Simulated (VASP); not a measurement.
# MgO in VASP: notebook

MgO is run at these levels: HSE06+D3(BJ), PBE+D3(BJ); tasks: single point.

Everything below comes from runs of VASP 6.6.1. Logs are shortened: lines on timing, memory, paths and dates and some standing lists are left out, and cuts for length are marked.

## Step 1: The cell of the first run

The cell holds a slab with vacuum, 2 atoms: a = 3.294 Å, b = 3.294 Å, c = 28.000 Å, α = 90.00°, β = 90.00°, γ = 120.00°.

## Step 2: Single point, HSE06+D3(BJ)

Input file POSCAR:

```
MgO
1.0
    3.2942177803      0.0000000000      0.0000000000
   -1.6471088902      2.8528762833      0.0000000000
    0.0000000000      0.0000000000     28.0000000000
Mg O
1 1
Direct
    0.3333333333      0.6666666667      0.5000000000
    0.6666666667      0.3333333333      0.5000000000
```

Input file INCAR.step1:

```
  ALGO = Normal
  DIPOL = 0.5 0.5 0.500
  EDIFF = 1E-5
  ENCUT = 520
  GGA = PE
  GGA_COMPAT = F
  IDIPOL = 3
  ISIF = 2
  ISMEAR = 0
  LASPH = T
  LCHARG = F
  LDIPOL = T
  LREAL = F
  LWAVE = T
  NBANDS = 11
  NELM = 120
  NELMDL = -8
  PREC = Accurate
  SIGMA = 0.02
```

Input file INCAR.step2:

```
  ALGO = Normal
  DIPOL = 0.5 0.5 0.500
  EDIFF = 1E-6
  ENCUT = 520
  GGA = PE
  GGA_COMPAT = F
  HFSCREEN = 0.2079
  IDIPOL = 3
  ISIF = 2
  ISMEAR = 0
  ISTART = 1
  IVDW = 12
  LASPH = T
  LCHARG = F
  LDIPOL = T
  LHFCALC = T
  LREAL = F
  LWAVE = F
  NBANDS = 11
  NELM = 120
  PREC = Accurate
  PRECFOCK = Normal
  SIGMA = 0.02
  VDW_A1 = 0.383
  VDW_A2 = 5.685
  VDW_S6 = 1.0
  VDW_S8 = 2.31
```

Input file KPOINTS:

```
k-points
0
Gamma
  6 6 1
```

Potentials or basis: VASP PAW PBE potentials, release 64 (Mg, O).

On the command line:

```bash
cat potpaw_PBE.64/Mg/POTCAR potpaw_PBE.64/O/POTCAR > POTCAR
cp INCAR.step1 INCAR
mpirun -np 1 vasp_std > vasp.out
cp INCAR.step2 INCAR
mpirun -np 1 vasp_std > vasp.out
```

OUTCAR:

```text
EDIFF = 1E-6
   ENCUT = 520
   GGA = PE
   HFSCREEN = 0.2079
   ISIF = 2
   ISMEAR = 0
   ISTART = 1
   IVDW = 12
   LASPH = T
   LHFCALC = T
   LREAL = F
   NELM = 120
   PREC = Accurate
   PRECFOCK = Normal
 IVDW          = 12

 ion  position               nearest neighbor table
   1  0.333  0.667  0.500-   2 1.90   2 1.90   2 1.90
   2  0.667  0.333  0.500-   1 1.90   1 1.90   1 1.90

  LATTYP: Found a hexagonal cell.
 ALAT       =     3.2942177803
 C/A-ratio  =     8.4997416283

  Lattice vectors:

 A1 = (   3.2942177803,   0.0000000000,   0.0000000000)
 A2 = (  -1.6471088902,   2.8528762833,   0.0000000000)
 A3 = (   0.0000000000,   0.0000000000,  28.0000000000)

Analysis of symmetry for initial positions (statically):
=====================================================================
 Subroutine PRICEL returns:
 Original cell was already a primitive cell.

 Routine SETGRP: Setting up the symmetry group for a
 hexagonal supercell.

 Subroutine GETGRP returns: Found 12 space group operations
 (whereof 12 operations were pure point group operations)
 out of a pool of 24 trial point group operations.

The static configuration has the point symmetry D_3h.

Analysis of symmetry for dynamics (positions and initial velocities):
=====================================================================
 Subroutine PRICEL returns:
 Original cell was already a primitive cell.

 Routine SETGRP: Setting up the symmetry group for a
 hexagonal supercell.

 Subroutine GETGRP returns: Found 12 space group operations
 (whereof 12 operations were pure point group operations)
 out of a pool of 24 trial point group operations.

The dynamic configuration has the point symmetry D_3h.

 Subroutine INISYM returns: Found 12 space group operations
 (whereof 12 operations are pure point group operations),
 and found     1 'primitive' translations

----------------------------------------------------------------------------------------

                                     Primitive cell

  volume of cell :     263.1439

  direct lattice vectors                    reciprocal lattice vectors
     3.294217780  0.000000000  0.000000000     0.303562201  0.175261718  0.000000000
    -1.647108890  2.852876283  0.000000000     0.000000000  0.350523437  0.000000000
     0.000000000  0.000000000 28.000000000     0.000000000  0.000000000  0.035714286

  length of vectors
     3.294217780  3.294217780 28.000000000     0.350523437  0.350523437  0.035714286

  position of ions in fractional coordinates (direct lattice)
     0.333333333  0.666666667  0.500000000
     0.666666667  0.333333333  0.500000000

  ion indices of the primitive-cell ions
   primitive index   ion index
                 1           1
                 2           2

----------------------------------------------------------------------------------------

 KPOINTS: k-points

Automatic generation of k-mesh.
 Grid dimensions read from file:
 generate k-points for:    6    6    1

 Generating k-lattice:

  Cartesian coordinates                     Fractional coordinates (reciprocal lattice)
     0.050593700  0.029210286  0.000000000     0.166666667 -0.000000000  0.000000000
     0.000000000  0.058420573  0.000000000     0.000000000  0.166666667  0.000000000
     0.000000000  0.000000000  0.035714286     0.000000000  0.000000000  1.000000000

  Length of vectors
     0.058420573  0.058420573  0.035714286

  Shift w.r.t. Gamma in fractional coordinates (k-lattice)
     0.000000000  0.000000000  0.000000000

 Subroutine IBZKPT returns following result:
 ===========================================

 Found      7 irreducible k-points:

 Following reciprocal coordinates:
            Coordinates               Weight
  0.000000  0.000000  0.000000      1.000000
  0.166667 -0.000000  0.000000      6.000000
  0.333333  0.000000  0.000000      6.000000
  0.500000  0.000000  0.000000      3.000000
  0.166667  0.166667  0.000000      6.000000
  0.333333  0.166667  0.000000     12.000000
  0.333333  0.333333  0.000000      2.000000
   k-points           NKPTS =      7   k-points in BZ     NKDIM =     36   number of bands    NBANDS=     11
   number of dos      NEDOS =    301   number of ions     NIONS =      2
   total plane-waves  NPLWV = 164640
   dimension x,y,z NGX =    28 NGY =   28 NGZ =  210
   dimension x,y,z NGXF=    56 NGYF=   56 NGZF=  420
   ions per type =               1   1
   NGX,Y,Z   is equivalent  to a cutoff of  14.13, 14.13, 12.47 a.u.
   NGXF,Y,Z  is equivalent  to a cutoff of  28.26, 28.26, 24.94 a.u.
 SYSTEM =  unknown system
   PREC   = accura    normal or accurate (medium, high low for compatibility)
   ISTART =      1    job   : 0-new  1-cont  2-samecut
   ICHARG =      0    charge: 1-file 2-atom 10-const
   ISPIN  =      1    spin polarized calculation?
   LNONCOLLINEAR =      F non collinear calculations
   LSORBIT =      F    spin-orbit coupling
   LASPH  =      T    aspherical Exc in radial PAW
   ENCUT  =  520.0 eV  38.22 Ry    6.18 a.u.   6.13  6.13 52.06*2*pi/ulx,y,z
   NELM   =    120;   NELMIN=  2; NELMDL=  0     # of ELM steps
   EDIFF  = 0.1E-05   stopping-criterion for ELM
   LREAL  =      F    real-space projection
   EDIFFG = 0.1E-04   stopping-criterion for IOM
   NSW    =      0    number of steps for IOM
   IBRION =     -1    ionic relax: 0-MD 1-quasi-New 2-CG
   NFREE  =      0    steps in history (QN), initial steepest desc. (CG)
   ISIF   =      2    stress and relaxation
   ISYM   =      3    0-nonsym 1-usesym 2-fastsym
   POTIM  = 0.5000    time-step for ionic-motion
   TEBEG  =    0.0;   TEEND  =   0.0 temperature during run
   PSTRESS=    0.0 pullay stress
   NELECT =       8.0000    total number of electrons
   NUPDOWN=      -1.0000    fix difference up-down
   EMIN   =  10.00;   EMAX   =-10.00  energy-range for DOS
   EFERMI =   0.00;   METHOD = LEGACY
   ISMEAR =     0;   SIGMA  =   0.02  broadening in eV -4-tet -1-fermi 0-gaus
   EFERMI_NEDOS =   21; number of points for ismear=-14 and -15
   IALGO  =     38    algorithm
   IMIX   =      1    mixing-type and parameters
     AMIX     =   0.40;   BMIX     =  1.00
     AMIX_MAG =   1.60;   BMIX_MAG =  1.00
  volume/ion in A,a.u.               =     131.57       887.89
  Fermi-wavevector in a.u.,A,eV,Ry     =   0.510945  0.965545  3.551995  0.261064
  Thomas-Fermi vector in A             =   1.524196
   LORBIT       =      0    0 simple, 1 ext, 2 COOP (PROOUT), +10 PAW based schemes
   GGA     = PE    functional components
   LHFCALC =     T    Hartree Fock is set to
   PRECFOCK=normal    Normal, Fast or Accurate (Low or Medium for compatibility)
   ENCUT4O =  -1.0   cutoff for four orbital integrals eV
   NKREDX  =     1    reduce k-point grid by
   NKREDY  =     1    reduce k-point grid by
   NKREDZ  =     1    reduce k-point grid by
   AEXX    =    0.2500 exact exchange contribution
   HFSCREEN=    0.2079 screening length (either q_TF or 0.3 A-1)
   HFSCREENC=   0.2079 screening length for correlation (either q_TF or 0.3 A-1)
   ENCUTFOCK=  -1.0 apply spherical cutoff to Coloumb kernel
   IVDW    =    12    specifies the selected vdW correction
   LEPSILON=     F    determine dielectric tensor
   LRPA    =     F    only Hartree local field effects (RPA)
 non-spin polarized calculation
 Gauss-broadening in eV      SIGMA  =   0.02
  energy-cutoff  :      520.00
  volume of cell :      263.14
 maximum number of plane-waves:      7134
 NGX is ok and might be reduce to    28
  NGX = 20; NGY = 20; NGZ =162

 number of electron       7.9999996 magnetization

 dipolmoment           0.000000      0.000000     -0.000000 electrons x Angstroem

 Free energy of the ion-electron system (eV)
  ---------------------------------------------------
  ext. energy  EPLUGINS =         0.00000000
  ---------------------------------------------------
  free energy    TOTEN  =       -13.17024023 eV

  energy without entropy =      -13.17024023  energy(sigma->0) =      -13.17024023

 E-fermi :  -5.9229     XC(G=0):  -1.3716

 val. band max:       -6.0327023315   @ k =   0.3333   0.3333   0.0000
 cond. band min:      -1.2611499566   @ k =   0.0000   0.0000   0.0000
 fundamental gap:      4.7715523749
 Fermi energy:        -5.9228535010

 k-point     1 :       0.0000    0.0000    0.0000
  band No.  band energies     occupation
      1     -22.8312      2.00000
      2      -6.9973      2.00000
      3      -6.3955      2.00000
      4      -6.3955      2.00000
      5      -1.2611      0.00000
      6       0.0174      0.00000
      7       0.3050      0.00000
      8       0.6818      0.00000
      9       0.7663      0.00000
     10       1.6270      0.00000
     11       1.7021      0.00000

 k-point     2 :       0.1667   -0.0000    0.0000
  band No.  band energies     occupation
      1     -22.7264      2.00000
      2      -7.0497      2.00000
      3      -6.8017      2.00000
      4      -6.4619      2.00000
      5      -0.5272      0.00000
      6       0.4707      0.00000
      7       0.8301      0.00000
      8       1.1571      0.00000
      9       1.3054      0.00000
     10       2.0872      0.00000
     11       2.2624      0.00000

 k-point     3 :       0.3333    0.0000    0.0000
  band No.  band energies     occupation
      1     -22.5092      2.00000
      2      -8.0731      2.00000
      3      -6.5901      2.00000
      4      -6.3751      2.00000
      5       1.1694      0.00000
      6       1.7219      0.00000
      7       2.3796      0.00000
      8       2.5818      0.00000
      9       2.8663      0.00000
     10       3.4553      0.00000
     11       3.8344      0.00000

 k-point     4 :       0.5000    0.0000    0.0000
  band No.  band energies     occupation
      1     -22.3964      2.00000
      2      -8.5056      2.00000
      3      -6.6521      2.00000
      4      -6.1405      2.00000
      5       2.9446      0.00000
      6       3.2668      0.00000
      7       3.7669      0.00000
      8       4.5125      0.00000
      9       4.9042      0.00000
     10       4.9447      0.00000
     11       5.0065      0.00000

 k-point     5 :       0.1667    0.1667    0.0000
  band No.  band energies     occupation
      1     -22.5649      2.00000
      2      -7.7354      2.00000
      3      -6.6917      2.00000
      4      -6.4881      2.00000
      5       0.6635      0.00000
      6       1.3308      0.00000
      7       1.8674      0.00000
      8       2.1083      0.00000
      9       2.3565      0.00000
     10       3.0057      0.00000
     11       3.3332      0.00000

 k-point     6 :       0.3333    0.1667    0.0000
  band No.  band energies     occupation
      1     -22.3981      2.00000
      2      -8.2385      2.00000
      3      -7.0072      2.00000
      4      -6.1471      2.00000
      5       2.6853      0.00000
      6       2.8051      0.00000
      7       3.9162      0.00000
      8       4.0241      0.00000
      9       4.3952      0.00000
     10       4.7990      0.00000
     11       5.1045      0.00000

 k-point     7 :       0.3333    0.3333    0.0000
  band No.  band energies     occupation
      1     -22.3428      2.00000
      2      -7.8400      2.00000
      3      -7.7339      2.00000
      4      -6.0327      2.00000
      5       4.1305      0.00000
      6       4.5602      0.00000
      7       4.7563      0.00000
      8       4.8276      0.00000
      9       5.6838      0.00000
     10       6.1374      0.00000
     11       6.4262      0.00000

------------------------ aborting loop because EDIFF is reached ----------------------------------------

 vacuum level on the upper side and lower side of the slab       (xc-potential included)        -0.171        -0.171

 Edisp (eV)   -0.16711

 E8    (eV) :    -0.1056

  FORCE on cell =-STRESS in cart. coord.  units (eV):
  Direction    XX          YY          ZZ          XY          YZ          ZX
  --------------------------------------------------------------------------------------
  -------------------------------------------------------------------------------------
  Total      -0.70463    -0.70463     0.00522     0.00000    -0.00000     0.00000
  in kB      -4.29020    -4.29020     0.03180     0.00000    -0.00000     0.00000
  external pressure =       -2.85 kB  Pullay stress =        0.00 kB

 VOLUME and BASIS-vectors are now :
 -----------------------------------------------------------------------------
  energy-cutoff  :      520.00
  volume of cell :      263.14
      direct lattice vectors                 reciprocal lattice vectors
     3.294217780  0.000000000  0.000000000     0.303562201  0.175261718  0.000000000
    -1.647108890  2.852876283  0.000000000     0.000000000  0.350523437  0.000000000
     0.000000000  0.000000000 28.000000000     0.000000000  0.000000000  0.035714286

 POSITION                                       TOTAL-FORCE (eV/Angst)
 -----------------------------------------------------------------------------------
     -0.00000      1.90192     14.00000        -0.000000      0.000000      0.000000
      1.64711      0.95096     14.00000         0.000000      0.000000      0.000000
 -----------------------------------------------------------------------------------
    total drift:                                0.000000     -0.000000     -0.000000

  FREE ENERGIE OF THE ION-ELECTRON SYSTEM (eV)
  ---------------------------------------------------
  free  energy   TOTEN  =       -13.3373508992 eV

  energy  without entropy=      -13.3373508992  energy(sigma->0) =      -13.33735090

 vacuum level on the upper side and lower side of the slab         0.405         0.405
```

It took 6.9 min on 1 thread of Intel Xeon 8481C, shared host; peak memory 0.57 GiB.

What came out:

- Free energy: -13.3374 eV
- Band gap on the k mesh: 4.77 eV (least direct gap 5.13 eV)
- Dispersion energy per atom: -0.084 eV

Caveat: the PAW data sets were made with another functional, which shifts forces and pressure a little.

## Step 3: Single point, PBE+D3(BJ)

Input file INCAR:

```
ALGO = Normal ; DIPOL = 0.5 0.5 0.500
EDIFF = 1E-6 ; ENCUT = 520
GGA = PE ; GGA_COMPAT = False
IDIPOL = 3 ; ISIF = 2
ISMEAR = 0 ; IVDW = 12
LASPH = True ; LCHARG = True
LDIPOL = True ; LELF = True
LREAL = False ; LVACPOTAV = True
LVHAR = True ; LWAVE = False
NBANDS = 11 ; NELM = 120
NELMDL = -8 ; PREC = Accurate
SIGMA = 0.02
```

Input file KPOINTS:

```
k-points
0
Gamma
  12 12 1
```

Input file POSCAR:

```
MgO
1.0
    3.2942177803      0.0000000000      0.0000000000
   -1.6471088902      2.8528762833      0.0000000000
    0.0000000000      0.0000000000     28.0000000000
Mg O
1 1
Direct
    0.3333333333      0.6666666667      0.4999997234
    0.6666666667      0.3333333333      0.5000002766
```

Potentials or basis: VASP PAW PBE potentials, release 64 (Mg, O).

On the command line:

```bash
cat potpaw_PBE.64/Mg/POTCAR potpaw_PBE.64/O/POTCAR > POTCAR
mpirun -np 1 vasp_std > vasp.out
```

Wall time 1.7 min (1 thread of Intel Xeon 8481C, shared host); peak memory 0.43 GiB.

Results (log left out):

| Quantity | Value |
| --- | --- |
| Free energy | -11.1421 eV |
| Band gap on the k mesh | 3.39 eV (least direct gap 3.71 eV) |
| Dispersion energy per atom | -0.080 eV |

Levels at points of the mesh, in eV from the valence-band top:
```csv
k point,band 2,band 3,band 4,band 5,band 6,band 7
"(0.00, 0.00, 0.00)",-0.96,-0.33,-0.33,3.39,5.02,5.53
"(0.50, 0.00, 0.00)",-2.32,-0.55,-0.11,7.55,7.79,8.34
```

[end of part 1 of 2]
